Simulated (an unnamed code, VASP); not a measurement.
## CdS4: VASP beside the unnamed code

```
Cd S
1.0
     5.42776    0.00000    0.00000
    -2.71388    4.70058    0.00000
     0.00000    0.00000    4.99802
Cd S
1 4
Direct
  0.00000 0.00000 0.00000
  0.50000 0.00000 0.00000
  0.00000 0.50000 0.00000
  0.50000 0.50000 0.00000
  0.00000 0.00000 0.50000
```

Alike in both runs: task relaxation of cell and atoms; functional PBE; k mesh 12 × 12 × 8; occupations gaussian, width 0.1 eV; no spin polarisation.

|  | VASP | unnamed code |
| --- | --- | --- |
| version | VASP 6.6.1 | unnamed code |
| potentials or method | VASP PAW PBE potentials, release 64 (Cd, S) | scalar-relativistic, plane waves, PAW |
| plane-wave cutoff (eV) | 600 | 420 |
| valence electrons in the cell | 36 | 44 |

The unnamed code gave:

| Property | Result |
| --- | --- |
| gap on the k mesh at the Fermi level, each at its own relaxed structure (eV) | none |
| relaxed volume (Å³/atom) | 25.55 |
| relaxed length of the cell vector where the two differ most in proportion (Å) | 5.023 |

Problem. Which values does VASP return?

Solution. gap on the k mesh at the Fermi level, each at its own relaxed structure (eV): none; relaxed volume (Å³/atom): 25.69; relaxed length of the cell vector where the two differ most in proportion (Å): 5.040.

A gap of «none» marks a metal or a gap that the smearing closes. VASP's potentials hold 36 valence electrons a cell and the unnamed code's 44, so a difference there can come from the potentials and not from the codes.

Time and hardware:

|  | VASP | unnamed code |
| --- | --- | --- |
| wall time | not given | 60 s |
| run on | 1 core | 1 thread |
| processor | Intel Xeon 8259CL | Intel Xeon Platinum 8259CL (Skylake/Cascade Lake) |
| launch command | `mpirun -np 1 vasp_std > vasp.out` | `dft run input.yaml --threads 1 --pin off --max-ram 2560MiB --backend cpu --events-out ev --progress --plain --runs-dir out` |

Each run was timed once on a shared host, so it is rough. The unnamed code's time covers its whole relaxation, of 4 steps. The unnamed code was a development build.
